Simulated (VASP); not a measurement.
# MgFe2B2 (Cmmm) in VASP: settings compared

Aim: see how the results for MgFe2B2 move with the level of theory and the settings. Levels: PBE, revPBE. Tasks: single point.

Everything below comes from runs of VASP 6.6.1. Logs are shortened: lines on timing, memory, paths and dates and some standing lists are left out, and cuts for length are marked.

### Step 1. The cell of the first run

The structure is orthorhombic, space group Cmmm (No. 65). Conventional cell: a = 2.986 Å, b = 11.286 Å, c = 2.937 Å, α = 90.00°, β = 90.00°, γ = 90.00°. Mg (site symmetry mmm) has 2 B at 2.48 Å and 8 Fe at 2.68 Å and 4 Mg at 2.94 to 2.99 Å within 3.3 Å. Within 2.3 Å of B (site symmetry m2m) lie 2 B at 1.64 Å and 6 Fe at 2.09 to 2.25 Å. Fe (site symmetry m2m) has 6 B at 2.09 to 2.25 Å and 4 Mg at 2.68 Å and 2 Fe at 2.74 Å within 2.8 Å.

### Step 2. Single point, PBE

File INCAR:

```
  ALGO = Normal
  EDIFF = 1E-6
  ENCUT = 600
  GGA = PE
  GGA_COMPAT = False
  ISIF = 2
  ISMEAR = -1
  LASPH = True
  LCHARG = False
  LREAL = False
  LWAVE = False
  NBANDS = 20
  NELM = 120
  PREC = Accurate
  SIGMA = 0.1
```

File KPOINTS:

```
k-points
0
Gamma
  6 6 6
```

File POSCAR:

```
MgFe2B2
1.0
    2.9864760000      0.0000000000      0.0000000000
    1.4932380000     -5.6429380000      0.0000000000
    0.0000000000      0.0000000000     -2.9374340000
Mg B Fe
1 2 2
Direct
    0.0000000000      0.0000000000      0.0000000000
    0.2200000000      0.5600000000      0.0000000000
    0.7800000000      0.4400000000      0.0000000000
    0.3520000000      0.2960000000      0.5000000000
    0.6480000000      0.7040000000      0.5000000000
```

Potentials or basis: VASP PAW PBE potentials, release 64 (Mg, B, Fe).

Command:

```bash
$ cat potpaw_PBE.64/Mg/POTCAR potpaw_PBE.64/B/POTCAR potpaw_PBE.64/Fe/POTCAR > POTCAR
$ mpirun -np 1 vasp_std > vasp.out
```

OUTCAR:

```text
EDIFF = 1E-6
   ENCUT = 600
   GGA = PE
   ISIF = 2
   ISMEAR = -1
   LASPH = True
   LREAL = False
   NELM = 120
   PREC = Accurate

 ion  position               nearest neighbor table
   1  0.000  0.000  0.000-   2 2.48   3 2.48   4 2.68   5 2.68   4 2.68   5 2.68   5 2.68   5 2.68
                             4 2.68   4 2.68
   2  0.220  0.560  0.000-   3 1.64   3 1.64   4 2.09   4 2.09   5 2.25   5 2.25   5 2.25   5 2.25
                             1 2.48
   3  0.780  0.440  0.000-   2 1.64   2 1.64   5 2.09   5 2.09   4 2.25   4 2.25   4 2.25   4 2.25
                             1 2.48
   4  0.352  0.296  0.500-   2 2.09   2 2.09   3 2.25   3 2.25   3 2.25   3 2.25   1 2.68   1 2.68
                             1 2.68   1 2.68   5 2.74   5 2.74
   5  0.648  0.704  0.500-   3 2.09   3 2.09   2 2.25   2 2.25   2 2.25   2 2.25   1 2.68   1 2.68
                             1 2.68   1 2.68   4 2.74   4 2.74

  LATTYP: Found a base centered orthorhombic cell.
 ALAT       =     2.9864760000
 B/A-ratio  =     3.7789943733
 C/A-ratio  =     0.9835786392

  Lattice vectors:

 A1 = (   1.4932380000,   5.6429380000,   0.0000000000)
 A2 = (   1.4932380000,  -5.6429380000,   0.0000000000)
 A3 = (   0.0000000000,   0.0000000000,  -2.9374340000)

Analysis of symmetry for initial positions (statically):
=====================================================================
 Subroutine PRICEL returns:
 Original cell was already a primitive cell.

 Routine SETGRP: Setting up the symmetry group for a
 base centered orthorhombic supercell.

 Subroutine GETGRP returns: Found  8 space group operations
 (whereof  8 operations were pure point group operations)
 out of a pool of  8 trial point group operations.

The static configuration has the point symmetry D_2h.

Analysis of symmetry for dynamics (positions and initial velocities):
=====================================================================
 Subroutine PRICEL returns:
 Original cell was already a primitive cell.

 Routine SETGRP: Setting up the symmetry group for a
 base centered orthorhombic supercell.

 Subroutine GETGRP returns: Found  8 space group operations
 (whereof  8 operations were pure point group operations)
 out of a pool of  8 trial point group operations.

The dynamic configuration has the point symmetry D_2h.

 Subroutine INISYM returns: Found  8 space group operations
 (whereof  8 operations are pure point group operations),
 and found     1 'primitive' translations

----------------------------------------------------------------------------------------

                                     Primitive cell

  volume of cell :      49.5031

  direct lattice vectors                    reciprocal lattice vectors
     2.986476000  0.000000000  0.000000000     0.334842805  0.088606325  0.000000000
     1.493238000 -5.642938000  0.000000000     0.000000000 -0.177212651  0.000000000
     0.000000000  0.000000000 -2.937434000     0.000000000  0.000000000 -0.340433181

  length of vectors
     2.986476000  5.837166179  2.937434000     0.346367990  0.177212651  0.340433181

  position of ions in fractional coordinates (direct lattice)
     0.000000000  0.000000000  0.000000000
     0.220000000  0.560000000  0.000000000
     0.780000000  0.440000000  0.000000000
     0.352000000  0.296000000  0.500000000
     0.648000000  0.704000000  0.500000000

  ion indices of the primitive-cell ions
   primitive index   ion index
                 1           1
                 2           2
                 3           3
                 4           4
                 5           5

----------------------------------------------------------------------------------------

 KPOINTS: k-points

Automatic generation of k-mesh.
 Grid dimensions read from file:
 generate k-points for:    6    6    6

 Generating k-lattice:

  Cartesian coordinates                     Fractional coordinates (reciprocal lattice)
     0.055807134  0.014767721  0.000000000     0.166666667  0.000000000  0.000000000
     0.000000000 -0.029535442  0.000000000     0.000000000  0.166666667  0.000000000
     0.000000000  0.000000000 -0.056738863     0.000000000  0.000000000  0.166666667

  Length of vectors
     0.057727998  0.029535442  0.056738863

  Shift w.r.t. Gamma in fractional coordinates (k-lattice)
     0.000000000  0.000000000  0.000000000

 Subroutine IBZKPT returns following result:
 ===========================================

 Found     52 irreducible k-points:

 Following reciprocal coordinates:
            Coordinates               Weight
  0.000000  0.000000  0.000000      1.000000
  0.166667  0.000000  0.000000      4.000000
  0.333333  0.000000  0.000000      4.000000
  0.500000  0.000000  0.000000      2.000000
  0.000000  0.166667  0.000000      2.000000
  0.333333  0.166667  0.000000      2.000000
[... 16 lines left out ...]
  0.000000  0.333333  0.166667      4.000000
 -0.333333  0.333333  0.166667      4.000000
 [... further k-points ...]
   k-points           NKPTS =     52   k-points in BZ     NKDIM =     52   number of bands    NBANDS=     20
   number of dos      NEDOS =    301   number of ions     NIONS =      5
   total plane-waves  NPLWV =  27648
   dimension x,y,z NGX =    24 NGY =   48 NGZ =   24
   dimension x,y,z NGXF=    48 NGYF=   96 NGZF=   48
   ions per type =               1   2   2
   NGX,Y,Z   is equivalent  to a cutoff of  13.36, 13.67, 13.58 a.u.
   NGXF,Y,Z  is equivalent  to a cutoff of  26.72, 27.34, 27.17 a.u.
 SYSTEM =  unknown system
   PREC   = accura    normal or accurate (medium, high low for compatibility)
   ISTART =      0    job   : 0-new  1-cont  2-samecut
   ICHARG =      2    charge: 1-file 2-atom 10-const
   ISPIN  =      1    spin polarized calculation?
   LNONCOLLINEAR =      F non collinear calculations
   LSORBIT =      F    spin-orbit coupling
   LASPH  =      T    aspherical Exc in radial PAW
   ENCUT  =  600.0 eV  44.10 Ry    6.64 a.u.   5.96 11.66  5.87*2*pi/ulx,y,z
   NELM   =    120;   NELMIN=  2; NELMDL= -5     # of ELM steps
   EDIFF  = 0.1E-05   stopping-criterion for ELM
   LREAL  =      F    real-space projection
   EDIFFG = 0.1E-04   stopping-criterion for IOM
   NSW    =      0    number of steps for IOM
   IBRION =     -1    ionic relax: 0-MD 1-quasi-New 2-CG
   NFREE  =      0    steps in history (QN), initial steepest desc. (CG)
   ISIF   =      2    stress and relaxation
   ISYM   =      2    0-nonsym 1-usesym 2-fastsym
   POTIM  = 0.5000    time-step for ionic-motion
   TEBEG  =    0.0;   TEEND  =   0.0 temperature during run
   PSTRESS=    0.0 pullay stress
   NELECT =      24.0000    total number of electrons
   NUPDOWN=      -1.0000    fix difference up-down
   EMIN   =  10.00;   EMAX   =-10.00  energy-range for DOS
   EFERMI =   0.00;   METHOD = LEGACY
   ISMEAR =    -1;   SIGMA  =   0.10  broadening in eV -4-tet -1-fermi 0-gaus
   EFERMI_NEDOS =   21; number of points for ismear=-14 and -15
   IALGO  =     38    algorithm
   IMIX   =      4    mixing-type and parameters
     AMIX     =   0.40;   BMIX     =  1.00
     AMIX_MAG =   1.60;   BMIX_MAG =  1.00
  volume/ion in A,a.u.               =       9.90        66.81
  Fermi-wavevector in a.u.,A,eV,Ry     =   1.286079  2.430338 22.504038  1.654000
  Thomas-Fermi vector in A             =   2.418175
   LORBIT       =      0    0 simple, 1 ext, 2 COOP (PROOUT), +10 PAW based schemes
   GGA     = PE    functional components
   LHFCALC =     F    Hartree Fock is set to
   AEXX    =    0.0000 exact exchange contribution
   IVDW    =     0    specifies the selected vdW correction
   LEPSILON=     F    determine dielectric tensor
   LRPA    =     F    only Hartree local field effects (RPA)
 non-spin polarized calculation
  energy-cutoff  :      600.00
  volume of cell :       49.50
 maximum number of plane-waves:      1676
   NGX = 11   NGY = 23   NGZ = 11

 number of electron      23.9999996 magnetization

 Free energy of the ion-electron system (eV)
  ---------------------------------------------------
  ext. energy  EPLUGINS =         0.00000000
  ---------------------------------------------------
  free energy    TOTEN  =       -31.96083715 eV

  energy without entropy =      -31.78918610  energy(sigma->0) =      -31.87501162

 E-fermi :   6.1740     XC(G=0): -12.0727

 val. band max:        6.1679431616   @ k =   0.0000   0.3333   0.3333
 cond. band min:       6.1820815767   @ k =   0.5000   0.1667   0.5000
 fundamental gap:      0.0141384151
 Fermi energy:         6.1739926437

 k-point     1 :       0.0000    0.0000    0.0000
  band No.  band energies     occupation
      1      -7.0039      2.00000
      2      -1.3241      2.00000
      3       0.6010      2.00000
      4       1.5991      2.00000
      5       2.5323      2.00000
      6       3.2457      2.00000
[... 12 lines left out ...]
     19      13.9140      0.00000
     20      14.0435      0.00000

 k-point     2 :       0.1667    0.0000    0.0000
  band No.  band energies     occupation
      1      -6.6444      2.00000
      2      -1.0058      2.00000
      3       0.1823      2.00000
      4       1.0529      2.00000
      5       2.6617      2.00000
      6       3.4518      2.00000
[... 12 lines left out ...]
     19      13.8572      0.00000
     20      14.7512      0.00000

 k-point     3 :       0.3333    0.0000    0.0000
  band No.  band energies     occupation
      1      -5.6114      2.00000
      2      -2.0241      2.00000
      3       0.0412      2.00000
      4       2.1152      2.00000
      5       2.9986      2.00000
      6       3.2198      2.00000
[... 12 lines left out ...]
     19      13.2216      0.00000
     20      15.8892      0.00000

 k-point     4 :       0.5000    0.0000    0.0000
  band No.  band energies     occupation
      1      -4.0297      2.00000
      2      -4.0091      2.00000
      3       1.3710      2.00000
      4       1.8094      2.00000
      5       3.2205      2.00000
      6       3.4791      2.00000
[... 429 lines left out ...]
 k-point    23 :       0.0000    0.3333    0.1667
  band No.  band energies     occupation
      1      -6.5781      2.00000
      2      -1.6521      2.00000
      3       1.2065      2.00000
      4       1.5580      2.00000
      5       2.4794      2.00000
      6       3.2646      2.00000
[... 12 lines left out ...]
     19      13.8876      0.00000
     20      14.6185      0.00000

 k-point    24 :      -0.3333    0.3333    0.1667
  band No.  band energies     occupation
      1      -5.2585      2.00000
      2      -1.8528      2.00000
      3      -0.1695      2.00000
      4       2.2053      2.00000
      5       3.0491      2.00000
      6       3.2680      2.00000
[... 12 lines left out ...]
     19      12.3725      0.00000
     20      14.3708      0.00000

 [... further k-points ...]

------------------------ aborting loop because EDIFF is reached ----------------------------------------

  FORCE on cell =-STRESS in cart. coord.  units (eV):
  Direction    XX          YY          ZZ          XY          YZ          ZX
  --------------------------------------------------------------------------------------
  -------------------------------------------------------------------------------------
  Total        0.0803915      0.2302891     -3.0672853     -0.0000000      0.0000000      0.0000000
  in kB        2.6018868      7.4533517    -99.2732705     -0.0000000      0.0000000      0.0000000
  external PRESSURE =     -29.7393440 kB  Pullay stress =       0.0000000 kB

 VOLUME and BASIS-vectors are now :
 -----------------------------------------------------------------------------
  energy-cutoff  :      600.00
  volume of cell :       49.50
      direct lattice vectors                 reciprocal lattice vectors
     2.986476000  0.000000000  0.000000000     0.334842805  0.088606325  0.000000000
     1.493238000 -5.642938000  0.000000000     0.000000000 -0.177212651  0.000000000
     0.000000000  0.000000000 -2.937434000     0.000000000  0.000000000 -0.340433181

 POSITION                                       TOTAL-FORCE (eV/Angst)
 -----------------------------------------------------------------------------------
      0.00000      0.00000      0.00000        -0.000000      0.000000      0.000000
      1.49324     -3.16005      0.00000         0.000000     -1.958263      0.000000
      2.98648     -2.48289      0.00000        -0.000000      1.958263      0.000000
      1.49324     -1.67031     -1.46872         0.000000     -1.387924      0.000000
      2.98648     -3.97263     -1.46872        -0.000000      1.387924     -0.000000
 -----------------------------------------------------------------------------------
    total drift:                                0.000000     -0.000000      0.000000

  FREE ENERGIE OF THE ION-ELECTRON SYSTEM (eV)
  ---------------------------------------------------
  free  energy   TOTEN  =       -31.9608371466 eV

  energy  without entropy=      -31.7891861003  energy(sigma->0) =      -31.87501162
```

Run time: 49 s. Hardware: 1 thread of Intel Xeon 8481C, shared host; peak memory 0.22 GiB.

What came out:

- Free energy: -31.9608 eV
- Pressure: -3.0 GPa
- Largest force: 1.958 eV/Å
- Band gap on the k mesh: zero (bands 12 and 13 overlap by 0.53 eV)

Forces on the atoms (eV/Å):
```
Mg   0.000  0.000  0.000
B    0.000 -1.958  0.000
B    0.000  1.958  0.000
Fe   0.000 -1.388  0.000
Fe   0.000  1.388  0.000
```

Stress tensor (GPa, compression positive):
```
 0.26  0.00  0.00
 0.00  0.75  0.00
 0.00  0.00 -9.93
```

Caveat: the k points lie up to 0.36 Å⁻¹ apart, too coarse for converged energies and pressures of a metal; the run has no spin polarisation; forces of over 1 eV/Å act on the atoms, so gaps and moduli don't describe the material at rest. Spin polarisation is off, so any magnetic state and its effect on volume and gap are missing.

### Step 3. Single point, revPBE

File INCAR:

```
PREC = Accurate ; ENCUT = 600
EDIFF = 1E-6 ; ISMEAR = -1
SIGMA = 0.1 ; LREAL = False
LASPH = True ; NELM = 120
ALGO = Normal ; ISIF = 2
LWAVE = False ; LCHARG = True
GGA = RE ; LELF = True
LVHAR = True ; NBANDS = 20
GGA_COMPAT = False
```

File KPOINTS:

```
regular mesh
0
Gamma
  6 6 6
```

POSCAR is that of step 2.

Potentials or basis: VASP PAW PBE potentials, release 64 (Mg, B, Fe).

Command:

```bash
$ cat potpaw_PBE.64/Mg/POTCAR potpaw_PBE.64/B/POTCAR potpaw_PBE.64/Fe/POTCAR > POTCAR
$ mpirun -np 1 vasp_std > vasp.out
```

Wall time 42 s (1 thread of Intel Xeon 8481C, shared host); peak memory 0.22 GiB.

It converged, with:

```
Free energy            : -30.4326 eV
Pressure               : 0.2 GPa
Largest force          : 2.031 eV/Å
Band gap on the k mesh : zero (bands 12 and 13 overlap by 0.53 eV)
```

Forces in eV/Å, atoms in the order of the input:
```
Mg   0.000  0.000  0.000
B    0.000 -2.031  0.000
B    0.000  2.031  0.000
Fe   0.000 -1.318  0.000
Fe   0.000  1.318  0.000
```

Stress tensor (GPa, compression positive):
```
 3.57  0.00  0.00
 0.00  3.83  0.00
 0.00  0.00 -6.82
```

Levels at points of the mesh, in eV from the Fermi level:
```tsv
k point	band 10	band 11	band 12	band 13	band 14	band 15
(0.00, 0.00, 0.00)	-0.66	-0.54	-0.32	0.14	0.20	2.07
(0.50, 0.00, 0.00)	-0.87	-0.79	-0.16	0.32	0.39	0.58
(0.00, 0.50, 0.00)	-0.81	-0.53	-0.13	-0.01	0.80	2.16
(0.00, 0.00, 0.50)	-1.31	-1.24	-0.21	-0.13	0.26	1.50
(0.50, 0.00, 0.50)	-0.67	-0.29	-0.10	0.15	0.34	2.94
(0.00, 0.50, 0.50)	-1.36	-1.24	-0.22	-0.03	0.42	1.48
```

Caveat: the k points lie up to 0.36 Å⁻¹ apart, too coarse for converged energies and pressures of a metal; the PAW data sets were made with another functional, which shifts forces and pressure a little; the run has no spin polarisation. Spin polarisation is off, so any magnetic state and its effect on volume and gap are missing.
